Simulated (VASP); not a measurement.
Runs of VASP 6.6.1 on Ti. The structure is that of space group P6_3/mmc (No. 194), or close to it. The cells are those of the table. 

```tsv
cell	k mesh	gap on the mesh (eV)	pressure (GPa)
a = 2.945, b = 2.945, c = 4.652 Å, angles 90.0, 90.0, 120.0°, 2 atoms	8 × 8 × 5	none	-0.5
a = 2.935, b = 2.935, c = 4.637 Å, angles 90.0, 90.0, 120.0°, 2 atoms	8 × 8 × 5	none	0.6
a = 2.935, b = 2.935, c = 4.637 Å, angles 90.0, 90.0, 120.0°, 2 atoms	8 × 8 × 4	none	(a)
a = 2.925, b = 2.925, c = 4.621 Å, angles 90.0, 90.0, 120.0°, 2 atoms	8 × 8 × 5	none	1.8
```

Alike in all rows: task single point; level r2SCAN; potentials or basis VASP PAW PBE potentials, release 64 (Ti_sv); no spin polarisation; cutoff (eV) 550; smearing fermi-dirac 0.1 eV.

Q: Fill in the values left out.

A: (a) 0.4.

Caveats: the PAW data sets were made with another functional, which shifts forces and pressure a little.

A gap of «none» marks levels without a gap at the run's occupations.

Time and hardware: 4 timed runs behind this (r2SCAN single point; inputs of 2 atoms) took 39 s to 2 min of wall time each, on one MPI rank of Intel Xeon 8481C. Launch command: `mpirun -np 1 vasp_std > vasp.out`. The hosts were shared with other jobs.
